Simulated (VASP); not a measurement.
# CdSe (Fm-3m) in VASP: a series of runs, part 2 of 3

VASP 6.6.1. The steps go on from the part before.

## 3. Elastic constants, PBEsol

Contents of INCAR:

```
SYSTEM = CdSe
ALGO     = Normal         ! electronic algorithm
EDIFF    = 1E-8           ! SCF threshold, eV
ENCUT    = 600            ! plane-wave cutoff, eV
GGA      = PS             ! functional
IBRION   = 6              ! ionic algorithm
ISIF     = 3              ! what is computed and relaxed
ISMEAR   = -1             ! smearing method
LASPH    = .TRUE.         ! aspherical terms in the spheres
LCHARG   = .FALSE.        ! write CHGCAR
LREAL    = .FALSE.        ! projectors in reciprocal space
LWAVE    = .FALSE.        ! write WAVECAR
NELM     = 100            ! most SCF steps
NFREE    = 2            
NSW      = 1              ! ionic steps
POTIM    = 0.015          ! step
PREC     = Accurate       ! precision mode
SIGMA    = 0.05           ! smearing width, eV
```

Contents of KPOINTS:

```
k-points
0
G
  6 6 6
  0 0 0
```

Contents of POSCAR:

```
CdSe
1.0
    0.0000000000      2.8739580000      2.8739580000
    2.8739580000      0.0000000000      2.8739580000
    2.8739580000      2.8739580000      0.0000000000
Cd Se
1 1
Direct
    0.0000000000      0.0000000000      0.0000000000
    0.5000000000      0.5000000000      0.5000000000
```

Potentials or basis: VASP PAW PBE potentials, release 64 (Cd, Se).

Run with:

```
> cat potpaw_PBE.64/Cd/POTCAR potpaw_PBE.64/Se/POTCAR > POTCAR
> mpirun -np 1 vasp_std > vasp.out
```

OUTCAR:

```text
SYSTEM = CdSe
   EDIFF = 1E-8
   ENCUT = 600
   GGA = PS
   IBRION = 6
   ISIF = 3
   ISMEAR = -1
   LASPH = .TRUE.
   LREAL = .FALSE.
   NELM = 100
   NFREE = 2
   NSW = 1
   POTIM = 0.015
   PREC = Accurate

 ion  position               nearest neighbor table
   1  0.000  0.000  0.000-   2 2.87   2 2.87   2 2.87   2 2.87   2 2.87   2 2.87
   2  0.500  0.500  0.500-   1 2.87   1 2.87   1 2.87   1 2.87   1 2.87   1 2.87

  LATTYP: Found a face centered cubic cell.
 ALAT       =     5.7479160000

  Lattice vectors:

 A1 = (   0.0000000000,   2.8739580000,   2.8739580000)
 A2 = (   2.8739580000,   0.0000000000,   2.8739580000)
 A3 = (   2.8739580000,   2.8739580000,   0.0000000000)

Analysis of symmetry for initial positions (statically):
=====================================================================
 Subroutine PRICEL returns:
 Original cell was already a primitive cell.

 Routine SETGRP: Setting up the symmetry group for a
 face centered cubic supercell.

 Subroutine GETGRP returns: Found 48 space group operations
 (whereof 48 operations were pure point group operations)
 out of a pool of 48 trial point group operations.

The static configuration has the point symmetry O_h .

Analysis of symmetry for dynamics (positions and initial velocities):
=====================================================================
 Subroutine PRICEL returns:
 Original cell was already a primitive cell.

 Routine SETGRP: Setting up the symmetry group for a
 face centered cubic supercell.

 Subroutine GETGRP returns: Found 48 space group operations
 (whereof 48 operations were pure point group operations)
 out of a pool of 48 trial point group operations.

The dynamic configuration has the point symmetry O_h .

 Subroutine INISYM returns: Found 48 space group operations
 (whereof 48 operations are pure point group operations),
 and found     1 'primitive' translations

----------------------------------------------------------------------------------------

                                     Primitive cell

  volume of cell :      47.4757

  direct lattice vectors                    reciprocal lattice vectors
     0.000000000  2.873958000  2.873958000    -0.173976098  0.173976098  0.173976098
     2.873958000  0.000000000  2.873958000     0.173976098 -0.173976098  0.173976098
     2.873958000  2.873958000  0.000000000     0.173976098  0.173976098 -0.173976098

  length of vectors
     4.064390381  4.064390381  4.064390381     0.301335442  0.301335442  0.301335442

  position of ions in fractional coordinates (direct lattice)
     0.000000000  0.000000000  0.000000000
     0.500000000  0.500000000  0.500000000

  ion indices of the primitive-cell ions
   primitive index   ion index
                 1           1
[... 296 lines left out ...]
 Free energy of the ion-electron system (eV)
  ---------------------------------------------------
  ext. energy  EPLUGINS =         0.00000000
  ---------------------------------------------------
  free energy    TOTEN  =        -5.95918056 eV

  energy without entropy =       -5.95349035  energy(sigma->0) =       -5.95633546

 E-fermi :   2.1703     XC(G=0): -10.1881

 val. band max:        2.0988649982   @ k =   0.0000   0.0000   0.0000
 cond. band min:       3.0128008180   @ k =   0.5000   0.3333   0.0000
 fundamental gap:      0.9139358199
 Fermi energy:         2.1702658422

 k-point     1 :       0.0000    0.0000    0.0000
  band No.  band energies     occupation
      1     -10.7868      2.00000
      2      -5.7396      2.00000
      3      -5.7392      2.00000
      4      -5.7212      2.00000
      5      -5.7212      2.00000
      6      -5.7210      2.00000
      7       1.5164      2.00000
      8       1.5165      2.00000
      9       1.5165      2.00000
     10       2.0989      1.61318
     11      10.7045      0.00000
     12      10.7045      0.00000
     13      10.7062      0.00000
[... 354 lines left out ...]
  band No.  band energies     occupation
      1      -9.8845      2.00000
      2      -5.8522      2.00000
      3      -5.7946      2.00000
      4      -5.6677      2.00000
      5      -5.5725      2.00000
      6      -5.3845      2.00000
      7      -1.8560      2.00000
      8      -1.0841      2.00000
      9       1.1535      2.00000
     10       4.2540      0.00000
     11       8.1748      0.00000
     12       9.2690      0.00000
     13       9.9644      0.00000

 [... further k-points ...]

------------------------ aborting loop because EDIFF is reached ----------------------------------------

  FORCE on cell =-STRESS in cart. coord.  units (eV):
  Direction    XX          YY          ZZ          XY          YZ          ZX
  --------------------------------------------------------------------------------------
  -------------------------------------------------------------------------------------
  Total       -1.0201864     -1.0251337     -1.0251337      0.0000000      0.0000000     -0.0000000
  in kB      -34.4285614    -34.5955176    -34.5955176      0.0000000      0.0000000     -0.0000000
  external PRESSURE =     -34.5398655 kB  Pullay stress =       0.0000000 kB
[... 17 lines left out ...]
  FREE ENERGIE OF THE ION-ELECTRON SYSTEM (eV)
  ---------------------------------------------------
  free  energy   TOTEN  =        -5.9591805594 eV

  energy  without entropy=       -5.9534903520  energy(sigma->0) =       -5.95633546

 INTERNAL STRAIN TENSORS FROM STRAINED CELLS
 ============================================

 INTERNAL STRAIN TENSOR FOR ION    1 for displacements in x,y,z  (eV/Angst):
          X           Y           Z          XY          YZ          ZX
  --------------------------------------------------------------------------------
  x    -0.00000     0.00000     0.00000    -0.00000     0.00000     0.00000
  y     0.00000    -0.00000    -0.00000     0.00000     0.00000     0.00000
  z    -0.00000     0.00000    -0.00000    -0.00000    -0.00000     0.00000

 INTERNAL STRAIN TENSORS FROM DISPLACED ATOMS
 ============================================

 INTERNAL STRAIN TENSOR FOR ION    1 for displacements in x,y,z  (eV/Angst):
          X           Y           Z          XY          YZ          ZX
  --------------------------------------------------------------------------------
  x     0.00000     0.00000     0.00000     0.00000     0.00000     0.00000
  y     0.00000     0.00000     0.00000     0.00000     0.00000     0.00000
  z     0.00000     0.00000     0.00000     0.00000     0.00000     0.00000

 INTERNAL STRAIN TENSOR FOR ION    2 for displacements in x,y,z  (eV/Angst):
          X           Y           Z          XY          YZ          ZX
  --------------------------------------------------------------------------------
  x     0.00000     0.00000     0.00000     0.00000     0.00000     0.00000
  y     0.00000     0.00000     0.00000     0.00000     0.00000     0.00000
  z     0.00000     0.00000     0.00000     0.00000     0.00000     0.00000

 Eigenvectors and eigenvalues of the dynamical matrix
 ----------------------------------------------------

   1 f  =    2.163009 THz    13.590588 2PiTHz   72.150220 cm-1     8.945483 meV
             X         Y         Z           dx          dy          dz
      0.000000  0.000000  0.000000     0.000000   -0.639845   -0.000000
      2.873958  2.873958  2.873958    -0.000000    0.768504   -0.000000
[... 21 lines left out ...]
   6 f/i=    0.007035 THz     0.044200 2PiTHz    0.234652 cm-1     0.029093 meV
             X         Y         Z           dx          dy          dz
      0.000000  0.000000  0.000000     0.619200    0.424742    0.163658
      2.873958  2.873958  2.873958     0.515537    0.353634    0.136259

--------------------------------------------------------------------------------------------------------

 ELASTIC MODULI CONTR FROM IONIC RELAXATION (kBar)
 Direction    XX          YY          ZZ          XY          YZ          ZX
 --------------------------------------------------------------------------------
 XX           0.0000      0.0000      0.0000      0.0000      0.0000      0.0000
 YY           0.0000      0.0000      0.0000      0.0000      0.0000      0.0000
 ZZ           0.0000      0.0000      0.0000      0.0000      0.0000      0.0000
 XY           0.0000      0.0000      0.0000      0.0000      0.0000      0.0000
 YZ           0.0000      0.0000      0.0000      0.0000      0.0000      0.0000
 ZX           0.0000      0.0000      0.0000      0.0000      0.0000      0.0000
 --------------------------------------------------------------------------------

 TOTAL ELASTIC MODULI (kBar)
 Direction    XX          YY          ZZ          XY          YZ          ZX
 --------------------------------------------------------------------------------
 XX         915.9419    381.8841    381.8841     -0.0000     -0.0000      0.0000
 YY         381.8841    915.9419    381.8841      0.0000     -0.0000      0.0000
 ZZ         381.8841    381.8841    915.9419      0.0000      0.0000     -0.0000
 XY          -0.0000      0.0000      0.0000    232.3111      0.0000      0.0000
 YZ          -0.0000     -0.0000      0.0000      0.0000    232.3111      0.0000
 ZX           0.0000      0.0000     -0.0000      0.0000      0.0000    232.3111
 --------------------------------------------------------------------------------
```

It took 2 min on 1 thread of Intel Xeon 6975P-C (Granite Rapids), shared host; peak memory 0.25 GiB.

Results:

```yaml
Elastic_constants_C11_C12_C44: 88, 35, 23 GPa
Voigt_bulk_modulus: 53 GPa
Highest_phonon_frequency_at_Γ_LO-TO_splitting_left_out: 72 cm⁻¹
```

Phonon frequencies in cm⁻¹ (negative: imaginary):
```
              q point     frequencies
(0.000, 0.000, 0.000)  0 0 0 72 72 72
```

Elastic tensor in Voigt notation (GPa, in the Cartesian axes of the cell as first typed):
```
88 35 35  0  0  0
35 88 35  0  0  0
35 35 88  0  0  0
 0  0  0 23  0  0
 0  0  0  0 23  0
 0  0  0  0  0 23
```

Clamped-ion elastic tensor (GPa):
```
88 35 35  0  0  0
35 88 35  0  0  0
35 35 88  0  0  0
 0  0  0 23  0  0
 0  0  0  0 23  0
 0  0  0  0  0 23
```

Pressure term: the cell is under a tension of 3.5 GPa (a pressure of −3.5 GPa), the mean of the first three numbers on the first "in kB" line of OUTCAR. That line isn't among those quoted here. With IBRION = 6, VASP's tables follow a convention in which the nine constants of the upper-left block (C11, C12, …, C33) lack the cell's pressure, while stability, moduli and sound speeds follow from the slopes of stress against strain, which include it. So 3.5 GPa was taken from those nine, and the others, such as C44, are unchanged. That makes C11 88 GPa in place of 92, and the Voigt bulk modulus 53 GPa in place of 56. The table in the OUTCAR excerpt is as VASP printed it.

Caveat: the cell is under stress, which shifts elastic constants; the PAW data sets were made with another functional, which shifts forces and pressure a little.

## 4. Elastic constants, LDA

Contents of INCAR:

```
SYSTEM = CdSe
PREC = Accurate
ENCUT = 600
EDIFF = 1E-8
ISMEAR = -1
SIGMA = 0.05
LREAL = .FALSE.
LASPH = .TRUE.
NELM = 60
ALGO = Normal
ISIF = 3
LWAVE = .FALSE.
LCHARG = .FALSE.
GGA = CA
IBRION = 6
NFREE = 2
POTIM = 0.015
NSW = 1
```

Contents of KPOINTS:

```
regular mesh
0
G
  6 6 6
  0 0 0
```

POSCAR is that of step 3.

Potentials or basis: VASP PAW LDA potentials, release 64 (Cd, Se).

Run with:

```
> cat potpaw_LDA.64/Cd/POTCAR potpaw_LDA.64/Se/POTCAR > POTCAR
> mpirun -np 1 vasp_std > vasp.out
```

It took 4.1 min on 1 thread of Intel Xeon Platinum 8488C (Sapphire Rapids), shared host; peak memory 0.23 GiB.

The run converged. Its results:

* Elastic constants C11, C12, C44: 81, 34, 24 GPa
* Voigt bulk modulus: 50 GPa
* Highest phonon frequency at Γ, LO-TO splitting left out: 62 cm⁻¹

Phonon frequencies in cm⁻¹ (negative: imaginary):
```csv
q point,frequencies
"(0.000, 0.000, 0.000)",0 0 0 62 62 62
```

Elastic tensor in Voigt notation (GPa, in the Cartesian axes of the cell as first typed):
```
81 34 34  0  0  0
34 81 34  0  0  0
34 34 81  0  0  0
 0  0  0 24  0  0
 0  0  0  0 24  0
 0  0  0  0  0 24
```

Clamped-ion elastic tensor (GPa):
```
81 34 34  0  0  0
34 81 34  0  0  0
34 34 81  0  0  0
 0  0  0 24  0  0
 0  0  0  0 24  0
 0  0  0  0  0 24
```

Pressure term: here the cell is under a tension of 5.5 GPa (a pressure of −5.5 GPa), so 5.5 GPa was taken from the nine constants of the upper-left block (C11, C12, …, C33). That makes C11 81 GPa in place of 87, and the Voigt bulk modulus 50 GPa in place of 55.

Caveat: the cell is under stress, which shifts elastic constants.

(Part 2 of 3 ends here.)
